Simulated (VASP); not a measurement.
# AcN (P6_3/mmc) in VASP: further runs, part 2 of 2

VASP 6.6.1. Earlier steps stand in the parts before.

**3. Relaxation of shape and atoms at fixed volume, LDA**

Input file INCAR:

```
SYSTEM = AcN
PREC = Accurate
ENCUT = 600
EDIFF = 1E-6
ISMEAR = 0
SIGMA = 0.05
LREAL = .False.
LASPH = .True.
NELM = 100
ALGO = Normal
ISIF = 4
LWAVE = .False.
LCHARG = .False.
IBRION = 2
NSW = 60
EDIFFG = -0.01
```

Input file KPOINTS:

```
Automatic mesh
0
Gamma
  10 10 6
  0 0 0
```

Input file POSCAR:

```
AcN
1.0
    3.7273006736      0.0000000000      0.0000000000
   -1.8636503368      3.2279370708      0.0000000000
    0.0000000000      0.0000000000      6.5357917179
Ac N
2 2
Direct
    0.0000000000      0.0000000000      0.0000000000
    0.0000000000      0.0000000000      0.5000000000
    0.3333333333      0.6666666667      0.2500000000
    0.6666666667      0.3333333333      0.7500000000
```

Potentials or basis: VASP PAW LDA potentials, release 64 (Ac, N).

The run is started by

```console
cat potpaw_LDA.64/Ac/POTCAR potpaw_LDA.64/N/POTCAR > POTCAR
mpirun -np 1 vasp_std > vasp.out
```

OUTCAR:

```text
SYSTEM = AcN
   PREC = Accurate
   ENCUT = 600
   EDIFF = 1E-6
   ISMEAR = 0
   LREAL = .False.
   LASPH = .True.
   NELM = 100
   ISIF = 4
   IBRION = 2
   NSW = 60
   EDIFFG = -0.01

 ion  position               nearest neighbor table
   1  0.000  0.000  0.000-   3 2.70   4 2.70   3 2.70   4 2.70   4 2.70   3 2.70   2 3.27   2 3.27

   2  0.000  0.000  0.500-   3 2.70   4 2.70   3 2.70   4 2.70   4 2.70   3 2.70   1 3.27   1 3.27

   3  0.333  0.667  0.250-   1 2.70   2 2.70   1 2.70   2 2.70   1 2.70   2 2.70
   4  0.667  0.333  0.750-   1 2.70   2 2.70   1 2.70   2 2.70   1 2.70   2 2.70

  LATTYP: Found a hexagonal cell.
 ALAT       =     3.7273006736
 C/A-ratio  =     1.7534919477

  Lattice vectors:

 A1 = (   3.7273006736,   0.0000000000,   0.0000000000)
 A2 = (  -1.8636503368,   3.2279370708,   0.0000000000)
 A3 = (   0.0000000000,   0.0000000000,   6.5357917179)

Analysis of symmetry for initial positions (statically):
=====================================================================
 Subroutine PRICEL returns:
 Original cell was already a primitive cell.

 Routine SETGRP: Setting up the symmetry group for a
 hexagonal supercell.

 Subroutine GETGRP returns: Found 24 space group operations
 (whereof 12 operations were pure point group operations)
 out of a pool of 24 trial point group operations.

The static configuration has the point symmetry D_3d.
 The point group associated with its full space group is D_6h.

Analysis of symmetry for dynamics (positions and initial velocities):
=====================================================================
 Subroutine PRICEL returns:
 Original cell was already a primitive cell.

 Routine SETGRP: Setting up the symmetry group for a
 hexagonal supercell.

 Subroutine GETGRP returns: Found 24 space group operations
 (whereof 12 operations were pure point group operations)
[... 116 lines left out ...]
   TEBEG  =    0.0;   TEEND  =   0.0 temperature during run
   PSTRESS=    0.0 pullay stress
   NELECT =      32.0000    total number of electrons
   NUPDOWN=      -1.0000    fix difference up-down
   EMIN   =  10.00;   EMAX   =-10.00  energy-range for DOS
[... 5 lines left out ...]
     AMIX     =   0.40;   BMIX     =  1.00
     AMIX_MAG =   1.60;   BMIX_MAG =  1.00
  volume/ion in A,a.u.               =      19.66       132.66
  Fermi-wavevector in a.u.,A,eV,Ry     =   1.213162  2.292544 20.024550  1.471763
  Thomas-Fermi vector in A             =   2.348623
   LORBIT       =      0    0 simple, 1 ext, 2 COOP (PROOUT), +10 PAW based schemes
   GGA     = CA    functional components
   LHFCALC =     F    Hartree Fock is set to
   AEXX    =    0.0000 exact exchange contribution
   IVDW    =     0    specifies the selected vdW correction
   LEPSILON=     F    determine dielectric tensor
   LRPA    =     F    only Hartree local field effects (RPA)
 conjugate gradient relaxation of ions
 non-spin polarized calculation
 Gauss-broadening in eV      SIGMA  =   0.05
  energy-cutoff  :      600.00
  volume of cell :       78.64
 maximum number of plane-waves:      2648
 NGX is ok and might be reduce to    30
   NGX = 15   NGY = 15   NGZ = 27

 number of electron      31.9999999 magnetization

 Free energy of the ion-electron system (eV)
  ---------------------------------------------------
  ext. energy  EPLUGINS =         0.00000000
  ---------------------------------------------------
  free energy    TOTEN  =       -31.41408414 eV

  energy without entropy =      -31.41340394  energy(sigma->0) =      -31.41374404

 E-fermi :   7.1977     XC(G=0): -11.2201

 val. band max:        7.1911338010   @ k =   0.1000  -0.0000   0.0000
 cond. band min:       7.2256202752   @ k =   0.3000   0.3000   0.0000
 fundamental gap:      0.0344864743
 Fermi energy:         7.1976874686

 k-point     1 :       0.0000    0.0000    0.0000
  band No.  band energies     occupation
      1     -26.9592      2.00000
      2     -26.6286      2.00000
      3      -9.5593      2.00000
      4      -6.0779      2.00000
      5      -6.0779      2.00000
      6      -5.6009      2.00000
[... 541 lines left out ...]
     19      11.0332      0.00000
     20      12.0820      0.00000

 [... further k-points ...]
[... 5 lines left out ...]
  --------------------------------------------------------------------------------------
  -------------------------------------------------------------------------------------
  Total       -0.0963530     -0.0963530     -0.1502302      0.0000000      0.0000000     -0.0000000
  in kB       -1.9631706     -1.9631706     -3.0609066      0.0000000      0.0000000     -0.0000000
  external PRESSURE =      -2.3290826 kB  Pullay stress =       0.0000000 kB

 VOLUME and BASIS-vectors are now :
 -----------------------------------------------------------------------------
  energy-cutoff  :      600.00
  volume of cell :       78.64
      direct lattice vectors                 reciprocal lattice vectors
     3.727300674  0.000000000  0.000000000     0.268290671  0.154897691  0.000000000
    -1.863650337  3.227937071  0.000000000     0.000000000  0.309795383  0.000000000
     0.000000000  0.000000000  6.535791718     0.000000000  0.000000000  0.153003652

 POSITION                                       TOTAL-FORCE (eV/Angst)
 -----------------------------------------------------------------------------------
      0.00000      0.00000      0.00000         0.000000      0.000000     -0.000000
      0.00000      0.00000      3.26790         0.000000      0.000000     -0.000000
     -0.00000      2.15196      1.63395        -0.000000     -0.000000     -0.000000
      1.86365      1.07598      4.90184         0.000000     -0.000000      0.000000
 -----------------------------------------------------------------------------------
    total drift:                               -0.000000      0.000000     -0.000000

  FREE ENERGIE OF THE ION-ELECTRON SYSTEM (eV)
  ---------------------------------------------------
  free  energy   TOTEN  =       -31.4140841395 eV

  energy  without entropy=      -31.4134039403  energy(sigma->0) =      -31.41374404

 reached required accuracy - stopping structural energy minimisation
```

CONTCAR:

```text
AcN
   1.00000000000000
     3.7273006735999998    0.0000000000000000    0.0000000000000000
    -1.8636503367999999    3.2279370707999999    0.0000000000000000
     0.0000000000000000    0.0000000000000000    6.5357917178999996
  Ac              N
     2     2
Direct
     0.0000000000000000    0.0000000000000000    0.0000000000000000
     0.0000000000000000    0.0000000000000000    0.5000000000000000
     0.3333333332999970    0.6666666667000030    0.2500000000000000
     0.6666666667000030    0.3333333332999970    0.7500000000000000

  0.00000000E+00  0.00000000E+00  0.00000000E+00
  0.00000000E+00  0.00000000E+00  0.00000000E+00
  0.00000000E+00  0.00000000E+00  0.00000000E+00
  0.00000000E+00  0.00000000E+00  0.00000000E+00
```

Run time: 1.7 min. Hardware: 1 thread of Intel Xeon Platinum 8488C (Sapphire Rapids), shared host; peak memory 0.26 GiB.

Results:

* Free energy: -31.4141 eV
* Pressure after relaxing: -0.2 GPa
* Band gap on the k mesh: zero (bands 16 and 17 overlap by 0.23 eV)

Stress tensor (GPa, compression positive):
```
-0.20  0.00  0.00
 0.00 -0.20  0.00
 0.00  0.00 -0.31
```

Final structure:
```yaml
crystal:
  lattice:
    - [3.72730, 0.00000, 0.00000]
    - [-1.86365, 3.22794, 0.00000]
    - [0.00000, 0.00000, 6.53579]
  atoms:
    - { symbol: Ac, position: [0.00000, 0.00000, 0.00000] }
    - { symbol: Ac, position: [0.00000, 0.00000, 0.50000] }
    - { symbol: N, position: [0.33333, 0.66667, 0.25000] }
    - { symbol: N, position: [0.66667, 0.33333, 0.75000] }
```

Levels at points of the mesh, in eV from the Fermi level:
```tsv
k point	band 13	band 14	band 15	band 16	band 17	band 18	band 19	band 20
(0.00, 0.00, 0.00)	-2.24	-0.92	-0.92	-0.86	-0.20	2.48	3.23	3.23
(0.50, 0.00, 0.00)	-2.44	-0.63	-0.43	-0.17	0.03	2.69	4.69	4.84
(0.00, 0.00, 0.50)	-1.65	-1.65	-1.65	-1.65	2.27	2.27	3.94	3.95
(0.50, 0.00, 0.50)	-1.62	-1.62	-1.46	-1.46	2.14	2.14	4.86	4.86
```

Caveat: spin-orbit coupling is left out, which moves the levels of the heavy elements.

**4. Single point, LDA**

This run uses another cell than the first one, of 21.78 Å³/atom.

Input file INCAR:

```
  ALGO = Normal
  EDIFF = 1E-6
  ENCUT = 520
  GGA = CA
  ISIF = 2
  ISMEAR = 0
  LASPH = T
  LCHARG = F
  LREAL = F
  LWAVE = F
  NBANDS = 24
  NELM = 100
  PREC = Accurate
  SIGMA = 0.05
```

Input file KPOINTS:

```
k-points
0
Gamma
  6 6 4
```

Input file POSCAR:

```
AcN
1.0
    4.1637481362      0.0000000000      0.0000000000
   -2.0818740682      3.6059116609      0.0000000000
    0.0000000000      0.0000000000      5.8032455372
Ac N
2 2
Direct
    0.0000000000      0.0000000000      0.0000000000
    0.0000000000      0.0000000000      0.5000000000
    0.3333333333      0.6666666667      0.2500000000
    0.6666666667      0.3333333333      0.7500000000
```

The run is started by

```console
cat potpaw_LDA.64/Ac/POTCAR potpaw_LDA.64/N/POTCAR > POTCAR
mpirun -np 1 vasp_std > vasp.out
```

Wall time 34 s (1 thread of Intel Xeon Platinum 8488C (Sapphire Rapids), shared host); peak memory 0.2 GiB.

It converged, with:

| Quantity | Value |
| --- | --- |
| Free energy | -29.0093 eV |
| Pressure | -7.7 GPa |
| Band gap on the k mesh | 0.12 eV (least direct gap 0.18 eV) |

Stress tensor (GPa, compression positive):
```
-25.97   0.00   0.00
  0.00 -25.97   0.00
  0.00   0.00  28.95
```

Levels at points of the mesh, in eV from the valence-band top:
| k point | band 14 | band 15 | band 16 | band 17 | band 18 | band 19 |
| --- | --- | --- | --- | --- | --- | --- |
| (0.00, 0.00, 0.00) | -0.63 | -0.63 | -0.08 | 0.12 | 1.58 | 1.58 |
| (0.50, 0.00, 0.00) | -0.60 | -0.25 | 0.00 | 0.18 | 2.64 | 3.81 |
| (0.00, 0.00, 0.50) | -1.60 | -1.60 | -1.60 | 3.03 | 3.03 | 3.03 |
| (0.50, 0.00, 0.50) | -1.17 | -0.74 | -0.74 | 2.73 | 2.73 | 4.12 |

Caveat: the stress differs along the axes, from -26 to 29 GPa; spin-orbit coupling is left out, which moves the levels of the heavy elements. A k mesh can miss the band edges.

**5. Summary**

| task | cell | k mesh | cutoff (eV) | gap on the mesh (eV) | pressure (GPa) |
| --- | --- | --- | --- | --- | --- |
| single point | a = 3.727, b = 3.727, c = 6.536 Å, angles 90.0, 90.0, 120.0°, 4 atoms | 10 × 10 × 6 | 520 | none | -0.2 |
| relaxation of shape and atoms at fixed volume | relaxed from a = 3.727, b = 3.727, c = 6.536 Å, angles 90.0, 90.0, 120.0°, 4 atoms | 10 × 10 × 6 | 600 | none | -0.2 |
| single point | a = 4.164, b = 4.164, c = 5.803 Å, angles 90.0, 90.0, 120.0°, 4 atoms | 6 × 6 × 4 | 520 | 0.12 | -7.7 |

Alike in all rows: level LDA; potentials or basis VASP PAW LDA potentials, release 64 (Ac, N); no spin polarisation; smearing gaussian 0.05 eV.

Caveats: spin-orbit coupling is left out, which moves the levels of the heavy elements; the stress differs along the axes, from -26 to 29 GPa (at least some runs).

Absolute energies hang on the potentials; compare differences alone.

The gap in the log of VASP goes by the Fermi energy; the results here count the filled bands.